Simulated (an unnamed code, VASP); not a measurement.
**MgCd5O6 in VASP and in the unnamed code**

```xyz
12
Lattice="3.3030 0.0000 0.0000 -1.6515 2.8605 0.0000 0.0000 0.0000 16.3892" Properties=species:S:1:pos:R:3 pbc="T T T"
Mg    0.0000    0.0000    8.1946
Cd    1.6515    0.9535   10.7750
Cd    0.0000    1.9070    5.6142
Cd    1.6515    0.9535    2.8069
Cd    0.0000    0.0000    0.0000
Cd    0.0000    1.9070   13.5824
O     0.0000    1.9070    9.3286
O     1.6515    0.9535    7.0607
O     0.0000    0.0000    4.2133
O     0.0000    1.9070    1.4042
O     1.6515    0.9535   14.9851
O     0.0000    0.0000   12.1759
```

Alike in both runs: task single point; functional PBE; k mesh 6 × 6 × 1; occupations gaussian, width 0.1 eV; collinear spin.

|  | VASP | unnamed code |
| --- | --- | --- |
| version | VASP 6.6.1 | unnamed code |
| potentials or method | VASP PAW PBE potentials, release 64 (Mg_sv, Cd_sv_GW, O) | scalar-relativistic, plane waves, PAW |
| plane-wave cutoff (eV) | 840 | 420 |
| valence electrons in the cell | 146 | 146 |

The unnamed code gave:

| Quantity | Value |
| --- | --- |
| gap on the k mesh at the Fermi level (eV) | none |
| pressure (GPa) | 0.1 |
| rms of the force components (eV/Å) | 0.008 |
| net moment per atom (μB) | 0.00 |

Problem. Estimate VASP's values.

Solution. gap on the k mesh at the Fermi level (eV): none; pressure (GPa): -0.1; rms of the force components (eV/Å): 0.009; net moment per atom (μB): 0.00.

Atom by atom the forces differ by 0.003 eV/Å (rms over components). A gap of «none» marks a metal or a gap that the smearing closes. The functional is the same, so the differences come from potentials, cutoffs and numerics. The unnamed code's warnings: seeded moment not kept.

The k mesh is coarse, so the values compare programs but aren't converged.

Run times:

|  | VASP | unnamed code |
| --- | --- | --- |
| wall time | not given | 3.2 s |
| run on | 1 core | 4 threads |
| processor | Intel Xeon Platinum 8488C (Sapphire Rapids) | Intel Xeon 6975P-C (Granite Rapids) |
| launch command | `mpirun -np 1 vasp_std > vasp.out` | `dft run input.yaml --threads 4 --pin off --max-ram 8192MiB --backend cpu --events-out ev --progress --plain --runs-dir out` |

Each run was timed once on a host shared with other jobs, which can slow it. A time includes anything else that the run computed. The unnamed code was a development build. These times show the scale of the cost.
